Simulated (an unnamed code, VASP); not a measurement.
## LiB3Pt in VASP and in the unnamed code

Contents of INCAR:

```
SYSTEM = LiB3Pt
PREC = Accurate ; ENCUT = 600
EDIFF = 1E-6 ; ISMEAR = 0
SIGMA = 0.1 ; LREAL = .False.
LASPH = .True. ; NELM = 60
ALGO = Normal ; ISIF = 3
LWAVE = .False. ; LCHARG = .False.
GGA = PE ; IBRION = 2
NSW = 90 ; EDIFFG = -0.04
```

KPOINTS

```
Automatic mesh
0
Gamma
  6 6 6
  0 0 0
```

POSCAR

```
LiB3Pt
1.0
    3.6231610300      0.0000000000      0.0000000000
    0.0000000000      3.6231610300      0.0000000000
    0.0000000000      0.0000000000      3.6231610300
Li B Pt
1 3 1
Direct
    0.0000000000      0.0000000000      0.0000000000
    0.5000000000      0.0000000000      0.0000000000
    0.0000000000      0.5000000000      0.0000000000
    0.0000000000      0.0000000000      0.5000000000
    0.5000000000      0.5000000000      0.5000000000
```

Input for the unnamed code:

```yaml
crystal:
  lattice:
    - [3.62316103, 0.0, 0.0]
    - [0.0, 3.62316103, 0.0]
    - [0.0, 0.0, 3.62316103]
  atoms:
    - { symbol: Li, position: [0.0, 0.0, 0.0] }
    - { symbol: B, position: [0.5, 0.0, 0.0] }
    - { symbol: B, position: [0.0, 0.5, 0.0] }
    - { symbol: B, position: [0.0, 0.0, 0.5] }
    - { symbol: Pt, position: [0.5, 0.5, 0.5] }
basis:
  ecutwfc: 420
kpoints:
  mp_grid: { grid: [6, 6, 6] }
hamiltonian:
  xc: pbe
scf:
  occupations: { method: gaussian, width: 0.1 }
  lower_state_search: "off"
output:
  forces: true
  stress: true
  eigenvalues: true
relax:
  adjacent_minimum: "off"
  f_tol: 0.04
  max_steps: 70
  cell: { stress_tol: 0.4 }
```

Alike in both runs: task relaxation of cell and atoms; functional PBE; k mesh 6 × 6 × 6; occupations gaussian, width 0.1 eV; no spin polarisation.

|  | VASP | unnamed code |
| --- | --- | --- |
| version | VASP 6.6.1 | unnamed code |
| potentials or method | VASP PAW PBE potentials, release 64 (Li_sv, B, Pt) | scalar-relativistic, plane waves, PAW |
| plane-wave cutoff (eV) | 600 | 420 |
| valence electrons in the cell | 22 | 30 |

```csv
,VASP,unnamed code,unnamed code less VASP
"gap on the k mesh at the Fermi level, each at its own relaxed structure (eV)",none,none,-
relaxed volume (Å³/atom),9.90,9.90,-0.003
relaxed length of the cell vector where the two differ most in proportion (Å),3.672,3.671,-0.0004
```

A gap of «none» marks a metal or a gap that the smearing closes. VASP's potentials hold 22 valence electrons a cell and the unnamed code's 30, so a difference there can come from the potentials and not from the codes.

Neither program's run includes spin-orbit coupling. Noted on VASP's run: the cutoff is under 1.25 times that of the potentials, so the pressure is a little rough.

Cost of the runs:

|  | VASP | unnamed code |
| --- | --- | --- |
| wall time | not given | 6.6 s |
| run on | 1 core | 1 thread |
| processor | Intel Xeon Platinum 8259CL (Skylake/Cascade Lake) | Arm Neoverse V1 |
| launch command | `mpirun -np 1 vasp_std > vasp.out` | `dft run input.yaml --threads 1 --pin off --max-ram 2048MiB --backend cpu --events-out ev --progress --plain --runs-dir out` |

Each time is that of a single run on a host shared with other jobs, which can slow it. The unnamed code's time covers its whole relaxation, of 4 steps. The unnamed code was a development build.
